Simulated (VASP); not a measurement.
# BeTe (F-43m) in VASP: settings compared

The runs below take BeTe through single point, with LDA, PBEsol, r2SCAN.

All numbers are computed with VASP 6.6.1; they aren't measurements. Logs are shortened: lines on timing, memory, paths and dates and some standing lists are left out, and cuts for length are marked.

### 1 The cell of the first run

Symmetry: F-43m, No. 216, cubic system. The conventional cell has a = 5.657 Å, b = 5.657 Å, c = 5.657 Å, α = 90.00°, β = 90.00°, γ = 90.00°. Within 3.2 Å of Be (site symmetry -43m) lie 4 Te at 2.45 Å. Te (site symmetry -43m) has 4 Be at 2.45 Å within 3.2 Å.

### 2 Single point, LDA

INCAR reads:

```
ALGO     = Normal         # electronic algorithm
EDIFF    = 1E-6           # SCF threshold, eV
ENCUT    = 600            # plane-wave cutoff, eV
GGA      = CA             # functional
GGA_COMPAT= F            
ISIF     = 2              # what is computed and relaxed
ISMEAR   = 0              # smearing method
LASPH    = T              # aspherical terms in the spheres
LCHARG   = F              # write CHGCAR
LREAL    = F              # projectors in reciprocal space
LWAVE    = F              # write WAVECAR
NBANDS   = 11             # bands
NELM     = 120            # most SCF steps
PREC     = Accurate       # precision mode
SIGMA    = 0.01           # smearing width, eV
```

KPOINTS reads:

```
k-points
0
Gamma
  2 2 2
```

POSCAR reads:

```
BeTe
1.0
    0.0000000000      2.8286236224      2.8286236224
    2.8286236224      0.0000000000      2.8286236224
    2.8286236224      2.8286236224      0.0000000000
Be Te
1 1
Direct
    0.0000000000      0.0000000000      0.0000000000
    0.2500000000      0.2500000000      0.2500000000
```

Potentials or basis: VASP PAW LDA potentials, release 64 (Be, Te).

Command:

```
> cat potpaw_LDA.64/Be/POTCAR potpaw_LDA.64/Te/POTCAR > POTCAR
> mpirun -np 1 vasp_std > vasp.out
```

OUTCAR:

```text
EDIFF = 1E-6
   ENCUT = 600
   GGA = CA
   ISIF = 2
   ISMEAR = 0
   LASPH = T
   LREAL = F
   NELM = 120
   PREC = Accurate

 ion  position               nearest neighbor table
   1  0.000  0.000  0.000-   2 2.45   2 2.45   2 2.45   2 2.45
   2  0.250  0.250  0.250-   1 2.45   1 2.45   1 2.45   1 2.45

  LATTYP: Found a face centered cubic cell.
 ALAT       =     5.6572472448

  Lattice vectors:

 A1 = (   0.0000000000,   2.8286236224,   2.8286236224)
 A2 = (   2.8286236224,   0.0000000000,   2.8286236224)
 A3 = (   2.8286236224,   2.8286236224,   0.0000000000)

Analysis of symmetry for initial positions (statically):
=====================================================================
 Subroutine PRICEL returns:
 Original cell was already a primitive cell.

 Routine SETGRP: Setting up the symmetry group for a
 face centered cubic supercell.

 Subroutine GETGRP returns: Found 24 space group operations
 (whereof 24 operations were pure point group operations)
 out of a pool of 48 trial point group operations.

The static configuration has the point symmetry T_d .

Analysis of symmetry for dynamics (positions and initial velocities):
=====================================================================
 Subroutine PRICEL returns:
 Original cell was already a primitive cell.

 Routine SETGRP: Setting up the symmetry group for a
 face centered cubic supercell.

 Subroutine GETGRP returns: Found 24 space group operations
 (whereof 24 operations were pure point group operations)
 out of a pool of 48 trial point group operations.

The dynamic configuration has the point symmetry T_d .

 Subroutine INISYM returns: Found 24 space group operations
 (whereof 24 operations are pure point group operations),
 and found     1 'primitive' translations

----------------------------------------------------------------------------------------

                                     Primitive cell

  volume of cell :      45.2643

  direct lattice vectors                    reciprocal lattice vectors
     0.000000000  2.828623622  2.828623622    -0.176764415  0.176764415  0.176764415
     2.828623622  0.000000000  2.828623622     0.176764415 -0.176764415  0.176764415
     2.828623622  2.828623622  0.000000000     0.176764415  0.176764415 -0.176764415

  length of vectors
     4.000277890  4.000277890  4.000277890     0.306164948  0.306164948  0.306164948

  position of ions in fractional coordinates (direct lattice)
     0.000000000  0.000000000  0.000000000
     0.250000000  0.250000000  0.250000000

  ion indices of the primitive-cell ions
   primitive index   ion index
                 1           1
                 2           2

----------------------------------------------------------------------------------------

 KPOINTS: k-points

Automatic generation of k-mesh.
 Grid dimensions read from file:
 generate k-points for:    2    2    2

 Generating k-lattice:

  Cartesian coordinates                     Fractional coordinates (reciprocal lattice)
    -0.088382208  0.088382208  0.088382208     0.500000000  0.000000000  0.000000000
     0.088382208 -0.088382208  0.088382208     0.000000000  0.500000000  0.000000000
     0.088382208  0.088382208 -0.088382208     0.000000000  0.000000000  0.500000000

  Length of vectors
     0.153082474  0.153082474  0.153082474

  Shift w.r.t. Gamma in fractional coordinates (k-lattice)
     0.000000000  0.000000000  0.000000000

 Subroutine IBZKPT returns following result:
 ===========================================

 Found      3 irreducible k-points:

 Following reciprocal coordinates:
            Coordinates               Weight
  0.000000  0.000000  0.000000      1.000000
  0.500000  0.000000  0.000000      4.000000
  0.500000  0.500000  0.000000      3.000000
   k-points           NKPTS =      3   k-points in BZ     NKDIM =      3   number of bands    NBANDS=     11
   number of dos      NEDOS =    301   number of ions     NIONS =      2
   total plane-waves  NPLWV =  32768
   dimension x,y,z NGX =    32 NGY =   32 NGZ =   32
   dimension x,y,z NGXF=    64 NGYF=   64 NGZF=   64
   ions per type =               1   1
   NGX,Y,Z   is equivalent  to a cutoff of  13.30, 13.30, 13.30 a.u.
   NGXF,Y,Z  is equivalent  to a cutoff of  26.60, 26.60, 26.60 a.u.
 SYSTEM =  unknown system
   PREC   = accura    normal or accurate (medium, high low for compatibility)
   ISTART =      0    job   : 0-new  1-cont  2-samecut
   ICHARG =      2    charge: 1-file 2-atom 10-const
   ISPIN  =      1    spin polarized calculation?
   LNONCOLLINEAR =      F non collinear calculations
   LSORBIT =      F    spin-orbit coupling
   LASPH  =      T    aspherical Exc in radial PAW
   ENCUT  =  600.0 eV  44.10 Ry    6.64 a.u.   7.99  7.99  7.99*2*pi/ulx,y,z
   NELM   =    120;   NELMIN=  2; NELMDL= -5     # of ELM steps
   EDIFF  = 0.1E-05   stopping-criterion for ELM
   LREAL  =      F    real-space projection
   EDIFFG = 0.1E-04   stopping-criterion for IOM
   NSW    =      0    number of steps for IOM
   IBRION =     -1    ionic relax: 0-MD 1-quasi-New 2-CG
   NFREE  =      0    steps in history (QN), initial steepest desc. (CG)
   ISIF   =      2    stress and relaxation
   ISYM   =      2    0-nonsym 1-usesym 2-fastsym
   POTIM  = 0.5000    time-step for ionic-motion
   TEBEG  =    0.0;   TEEND  =   0.0 temperature during run
   PSTRESS=    0.0 pullay stress
   NELECT =       8.0000    total number of electrons
   NUPDOWN=      -1.0000    fix difference up-down
   EMIN   =  10.00;   EMAX   =-10.00  energy-range for DOS
   EFERMI =   0.00;   METHOD = LEGACY
   ISMEAR =     0;   SIGMA  =   0.01  broadening in eV -4-tet -1-fermi 0-gaus
   EFERMI_NEDOS =   21; number of points for ismear=-14 and -15
   IALGO  =     38    algorithm
   IMIX   =      4    mixing-type and parameters
     AMIX     =   0.40;   BMIX     =  1.00
     AMIX_MAG =   1.60;   BMIX_MAG =  1.00
  volume/ion in A,a.u.               =      22.63       152.73
  Fermi-wavevector in a.u.,A,eV,Ry     =   0.918727  1.736142 11.484116  0.844059
  Thomas-Fermi vector in A             =   2.043841
   LORBIT       =      0    0 simple, 1 ext, 2 COOP (PROOUT), +10 PAW based schemes
   GGA     = CA    functional components
   LHFCALC =     F    Hartree Fock is set to
   AEXX    =    0.0000 exact exchange contribution
   IVDW    =     0    specifies the selected vdW correction
   LEPSILON=     F    determine dielectric tensor
   LRPA    =     F    only Hartree local field effects (RPA)
 non-spin polarized calculation
 Gauss-broadening in eV      SIGMA  =   0.01
  energy-cutoff  :      600.00
  volume of cell :       45.26
 maximum number of plane-waves:      1524
 NGX is ok and might be reduce to    32
   NGX = 15   NGY = 15   NGZ = 15

 number of electron       8.0000000 magnetization

 Free energy of the ion-electron system (eV)
  ---------------------------------------------------
  ext. energy  EPLUGINS =         0.00000000
  ---------------------------------------------------
  free energy    TOTEN  =        -7.00270794 eV

  energy without entropy =       -7.00270794  energy(sigma->0) =       -7.00270794

 E-fermi :   5.0905     XC(G=0):  -9.1292

 val. band max:        5.0434562175   @ k =   0.0000   0.0000   0.0000
 cond. band min:       6.7558224015   @ k =   0.5000   0.5000   0.0000
 fundamental gap:      1.7123661840
 Fermi energy:         5.0904716960

 k-point     1 :       0.0000    0.0000    0.0000
  band No.  band energies     occupation
      1      -7.1877      2.00000
      2       5.0435      2.00000
      3       5.0435      2.00000
      4       5.0435      2.00000
      5       8.4831      0.00000
      6       8.4831      0.00000
      7       8.4831      0.00000
      8       8.5873      0.00000
      9      12.9981      0.00000
     10      15.1337      0.00000
     11      15.1337      0.00000

 k-point     2 :       0.5000    0.0000    0.0000
  band No.  band energies     occupation
      1      -5.8463      2.00000
      2      -0.5195      2.00000
      3       3.9036      2.00000
      4       3.9036      2.00000
      5       7.9300      0.00000
      6       9.4469      0.00000
      7       9.4469      0.00000
      8      12.4863      0.00000
      9      15.5546      0.00000
     10      16.2659      0.00000
     11      16.2659      0.00000

 k-point     3 :       0.5000    0.5000    0.0000
  band No.  band energies     occupation
      1      -5.3589      2.00000
      2      -0.0658      2.00000
      3       2.3807      2.00000
      4       2.3807      2.00000
      5       6.7558      0.00000
      6       7.5383      0.00000
      7      14.4587      0.00000
      8      14.4587      0.00000
      9      16.1578      0.00000
     10      17.7179      0.00000
     11      18.2067      0.00000

------------------------ aborting loop because EDIFF is reached ----------------------------------------

  FORCE on cell =-STRESS in cart. coord.  units (eV):
  Direction    XX          YY          ZZ          XY          YZ          ZX
  --------------------------------------------------------------------------------------
  -------------------------------------------------------------------------------------
  Total        1.1885369      1.1885369      1.1885369      0.0000000      0.0000000      0.0000000
  in kB       42.0695406     42.0695406     42.0695406      0.0000000      0.0000000      0.0000000
  external PRESSURE =      42.0695406 kB  Pullay stress =       0.0000000 kB

 VOLUME and BASIS-vectors are now :
 -----------------------------------------------------------------------------
  energy-cutoff  :      600.00
  volume of cell :       45.26
      direct lattice vectors                 reciprocal lattice vectors
     0.000000000  2.828623622  2.828623622    -0.176764415  0.176764415  0.176764415
     2.828623622  0.000000000  2.828623622     0.176764415 -0.176764415  0.176764415
     2.828623622  2.828623622  0.000000000     0.176764415  0.176764415 -0.176764415

 POSITION                                       TOTAL-FORCE (eV/Angst)
 -----------------------------------------------------------------------------------
      0.00000      0.00000      0.00000         0.000000      0.000000      0.000000
      1.41431      1.41431      1.41431        -0.000000     -0.000000     -0.000000
 -----------------------------------------------------------------------------------
    total drift:                                0.000000      0.000000      0.000000

  FREE ENERGIE OF THE ION-ELECTRON SYSTEM (eV)
  ---------------------------------------------------
  free  energy   TOTEN  =        -7.0027079406 eV

  energy  without entropy=       -7.0027079406  energy(sigma->0) =       -7.00270794
```

Wall time 3.1 s (1 thread of AMD EPYC 7R13 (Zen 3), shared host); peak memory 0.12 GiB.

Results:

| Property | Result |
| --- | --- |
| Free energy | -7.0027 eV |
| Pressure | 4.2 GPa |
| Band gap on the k mesh | 1.71 eV, indirect (least direct gap 3.44 eV) |

Caveat: the k points lie up to 0.96 Å⁻¹ apart; spin-orbit coupling is left out, which moves the levels of the heavy elements. LDA gaps usually lie below the measured ones, often by a third to a half.

[end of part 1 of 3]
